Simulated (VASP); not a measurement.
# Na (P6_3/mmc) in VASP: single point with PBE+D3(BJ)

Aim: the single point of Na with PBE+D3(BJ).

All numbers are computed with VASP 6.6.1; they aren't measurements. Logs are shortened: lines on timing, memory, paths and dates and some standing lists are left out, and cuts for length are marked.

### Step 1. The cell of the first run

Symmetry: P6_3/mmc, No. 194, hexagonal system. The conventional cell has a = 3.689 Å, b = 3.689 Å, c = 6.269 Å, α = 90.00°, β = 90.00°, γ = 120.00°. Na (site symmetry -6m2) has 12 Na at 3.69 to 3.79 Å within 4.8 Å.

This isn't the form of Na at room conditions, which is bcc.

### Step 2. Single point, PBE+D3(BJ)

INCAR

```
SYSTEM = Na
PREC     = Accurate       ! precision mode
ENCUT    = 500            ! plane-wave cutoff, eV
EDIFF    = 1E-6           ! SCF threshold, eV
ISMEAR   = 0              ! smearing method
SIGMA    = 0.1            ! smearing width, eV
LREAL    = .FALSE.        ! projectors in reciprocal space
LASPH    = .TRUE.         ! aspherical terms in the spheres
NELM     = 120            ! most SCF steps
ALGO     = Normal         ! electronic algorithm
ISIF     = 2              ! what is computed and relaxed
LWAVE    = .FALSE.        ! write WAVECAR
LCHARG   = .FALSE.        ! write CHGCAR
GGA      = PE             ! functional
IVDW     = 12             ! dispersion correction
NBANDS   = 14             ! bands
GGA_COMPAT= .FALSE.
```

KPOINTS

```
Automatic mesh
0
G
  6 6 4
  0 0 0
```

POSCAR

```
Na
1.0
    3.6887707041      0.0000000000      0.0000000000
   -1.8443853520      3.1945691385      0.0000000000
    0.0000000000      0.0000000000      6.2691940000
Na
2
Direct
    0.3333333300      0.6666666700      0.2500000000
    0.6666666700      0.3333333300      0.7500000000
```

Potentials or basis: VASP PAW PBE potentials, release 64 (Na_pv).

On the command line:

```bash
cat potpaw_PBE.64/Na_pv/POTCAR > POTCAR
mpirun -np 1 vasp_std > vasp.out
```

OUTCAR:

```text
SYSTEM = Na
   PREC = Accurate
   ENCUT = 500
   EDIFF = 1E-6
   ISMEAR = 0
   LREAL = .FALSE.
   LASPH = .TRUE.
   NELM = 120
   ISIF = 2
   GGA = PE
   IVDW = 12
 IVDW          = 12

 ion  position               nearest neighbor table
   1  0.333  0.667  0.250-
   2  0.667  0.333  0.750-

  LATTYP: Found a hexagonal cell.
 ALAT       =     3.6887707041
 C/A-ratio  =     1.6995347510

  Lattice vectors:

 A1 = (   3.6887707041,   0.0000000000,   0.0000000000)
 A2 = (  -1.8443853520,   3.1945691385,   0.0000000000)
 A3 = (   0.0000000000,   0.0000000000,   6.2691940000)

Analysis of symmetry for initial positions (statically):
=====================================================================
 Subroutine PRICEL returns:
 Original cell was already a primitive cell.

 Routine SETGRP: Setting up the symmetry group for a
 hexagonal supercell.

 Subroutine GETGRP returns: Found 24 space group operations
 (whereof 12 operations were pure point group operations)
 out of a pool of 24 trial point group operations.

The static configuration has the point symmetry D_3d.
 The point group associated with its full space group is D_6h.

Analysis of symmetry for dynamics (positions and initial velocities):
=====================================================================
 Subroutine PRICEL returns:
 Original cell was already a primitive cell.

 Routine SETGRP: Setting up the symmetry group for a
 hexagonal supercell.

 Subroutine GETGRP returns: Found 24 space group operations
 (whereof 12 operations were pure point group operations)
 out of a pool of 24 trial point group operations.

The dynamic configuration has the point symmetry D_3d.
 The point group associated with its full space group is D_6h.

 Subroutine INISYM returns: Found 24 space group operations
 (whereof 12 operations are pure point group operations),
 and found     1 'primitive' translations

----------------------------------------------------------------------------------------

                                     Primitive cell

  volume of cell :      73.8764

  direct lattice vectors                    reciprocal lattice vectors
     3.688770704  0.000000000  0.000000000     0.271093023  0.156515630  0.000000000
    -1.844385352  3.194569138  0.000000000     0.000000000  0.313031259  0.000000000
     0.000000000  0.000000000  6.269194000     0.000000000  0.000000000  0.159510138

  length of vectors
     3.688770704  3.688770704  6.269194000     0.313031259  0.313031259  0.159510138

  position of ions in fractional coordinates (direct lattice)
[... 86 lines left out ...]
   NELECT =      14.0000    total number of electrons
   NUPDOWN=      -1.0000    fix difference up-down
   EMIN   =  10.00;   EMAX   =-10.00  energy-range for DOS
   EFERMI =   0.00;   METHOD = LEGACY
   ISMEAR =     0;   SIGMA  =   0.10  broadening in eV -4-tet -1-fermi 0-gaus
   EFERMI_NEDOS =   21; number of points for ismear=-14 and -15
   IALGO  =     38    algorithm
   IMIX   =      4    mixing-type and parameters
     AMIX     =   0.40;   BMIX     =  1.00
     AMIX_MAG =   1.60;   BMIX_MAG =  1.00
  volume/ion in A,a.u.               =      36.94       249.27
  Fermi-wavevector in a.u.,A,eV,Ry     =   0.940334  1.776974 12.030661  0.884229
  Thomas-Fermi vector in A             =   2.067736
   LORBIT       =      0    0 simple, 1 ext, 2 COOP (PROOUT), +10 PAW based schemes
   GGA     = PE    functional components
   LHFCALC =     F    Hartree Fock is set to
   AEXX    =    0.0000 exact exchange contribution
   IVDW    =    12    specifies the selected vdW correction
   LEPSILON=     F    determine dielectric tensor
   LRPA    =     F    only Hartree local field effects (RPA)
 non-spin polarized calculation
 Gauss-broadening in eV      SIGMA  =   0.10
  energy-cutoff  :      500.00
  volume of cell :       73.88
 maximum number of plane-waves:      1892
 NGX is ok and might be reduce to    28

 number of electron      14.0000004 magnetization

 Free energy of the ion-electron system (eV)
  ---------------------------------------------------
  ext. energy  EPLUGINS =         0.00000000
  ---------------------------------------------------
  free energy    TOTEN  =        -2.61579345 eV

  energy without entropy =       -2.61292817  energy(sigma->0) =       -2.61436081

 E-fermi :   0.2861     XC(G=0):  -6.5110

 val. band max:        0.1693565876   @ k =   0.3333   0.1667   0.2500
 cond. band min:       0.4386948913   @ k =   0.1667   0.1667   0.2500
 fundamental gap:      0.2693383036
 Fermi energy:         0.2860831682

 k-point     1 :       0.0000    0.0000    0.0000
  band No.  band energies     occupation
      1     -24.5890      2.00000
      2     -24.5605      2.00000
      3     -24.5605      2.00000
      4     -24.5573      2.00000
      5     -24.5566      2.00000
      6     -24.5566      2.00000
      7      -2.9477      2.00000
      8       0.7229      0.00000
      9       1.0640      0.00000
     10      10.6698      0.00000
     11      10.6698      0.00000
     12      10.6698      0.00000
     13      11.0803      0.00000
     14      11.0803      0.00000
[... 326 lines left out ...]
      1     -24.5846      2.00000
      2     -24.5846      2.00000
      3     -24.5800      2.00000
      4     -24.5800      2.00000
      5     -24.5639      2.00000
      6     -24.5639      2.00000
      7       2.4951      0.00000
      8       2.4951      0.00000
      9       2.6335      0.00000
     10       2.6335      0.00000
     11       3.5529      0.00000
     12       3.5529      0.00000
     13       9.8413      0.00000
     14       9.8413      0.00000

------------------------ aborting loop because EDIFF is reached ----------------------------------------

 Edisp (eV)   -0.30853

 E8    (eV) :    -0.1505

  FORCE on cell =-STRESS in cart. coord.  units (eV):
  Direction    XX          YY          ZZ          XY          YZ          ZX
  --------------------------------------------------------------------------------------
  -------------------------------------------------------------------------------------
  Total      -0.03155    -0.03155    -0.80080    -0.00000     0.00000    -0.00000
  in kB      -0.68427    -0.68427   -17.36710    -0.00000     0.00000    -0.00000
  external pressure =       -6.25 kB  Pullay stress =        0.00 kB

 VOLUME and BASIS-vectors are now :
 -----------------------------------------------------------------------------
  energy-cutoff  :      500.00
  volume of cell :       73.88
      direct lattice vectors                 reciprocal lattice vectors
     3.688770704  0.000000000  0.000000000     0.271093023  0.156515630  0.000000000
    -1.844385352  3.194569138  0.000000000     0.000000000  0.313031259  0.000000000
     0.000000000  0.000000000  6.269194000     0.000000000  0.000000000  0.159510138

 POSITION                                       TOTAL-FORCE (eV/Angst)
 -----------------------------------------------------------------------------------
     -0.00000      2.12971      1.56730        -0.000000     -0.000000      0.000000
      1.84439      1.06486      4.70190         0.000000      0.000000      0.000000
 -----------------------------------------------------------------------------------
    total drift:                               -0.000001      0.000001      0.000000

  FREE ENERGIE OF THE ION-ELECTRON SYSTEM (eV)
  ---------------------------------------------------
  free  energy   TOTEN  =        -2.9243264479 eV

  energy  without entropy=       -2.9214611651  energy(sigma->0) =       -2.92289381
```

OSZICAR:

```text
N       E                     dE             d eps       ncg     rms          rms(c)
DAV:   1     0.990429174996E+02    0.99043E+02   -0.73172E+03   588   0.925E+02
DAV:   2     0.125555492360E+01   -0.97787E+02   -0.96834E+02   600   0.271E+02
DAV:   3    -0.256333840385E+01   -0.38189E+01   -0.38143E+01   750   0.622E+01
DAV:   4    -0.261613674242E+01   -0.52798E-01   -0.52796E-01   672   0.773E+00
DAV:   5    -0.261731260115E+01   -0.11759E-02   -0.11759E-02   744   0.120E+00    0.286E-01
DAV:   6    -0.261643852007E+01    0.87408E-03   -0.10046E-03   752   0.394E-01    0.192E-01
DAV:   7    -0.261581069220E+01    0.62783E-03   -0.17667E-03   780   0.454E-01    0.228E-02
DAV:   8    -0.261579351717E+01    0.17175E-04   -0.12163E-04   750   0.188E-01    0.386E-03
DAV:   9    -0.261579345217E+01    0.65001E-07   -0.18586E-06   502   0.219E-02
   1 F= -.29243264E+01 E0= -.29228938E+01  d E =-.286528E-02
```

It took 19 s on 1 thread of AMD EPYC 7R43 (Zen 3), shared host; peak memory 0.15 GiB.

What came out:

```yaml
Free_energy: -2.9243 eV
Pressure: -0.6 GPa
Band_gap_on_the_k_mesh: zero (bands 7 and 8 overlap by 4.46 eV)
Dispersion_energy_per_atom: -0.154 eV
```

Levels at points of the mesh, in eV from the Fermi level:
```tsv
k point	band 3	band 4	band 5	band 6	band 7	band 8	band 9	band 10	band 11	band 12
(0.00, 0.00, 0.00)	-24.85	-24.84	-24.84	-24.84	-3.23	0.44	0.78	10.38	10.38	10.38
(0.50, 0.00, 0.00)	-24.86	-24.86	-24.85	-24.85	0.38	0.52	3.84	3.88	4.26	4.57
(0.00, 0.00, 0.50)	-24.84	-24.84	-24.84	-24.84	-2.25	-2.25	5.16	5.16	10.93	10.93
(0.50, 0.00, 0.50)	-24.85	-24.85	-24.85	-24.85	1.15	1.15	1.64	1.64	7.71	7.71
```

The gap in the log of VASP goes by the Fermi energy; the results here count the filled bands.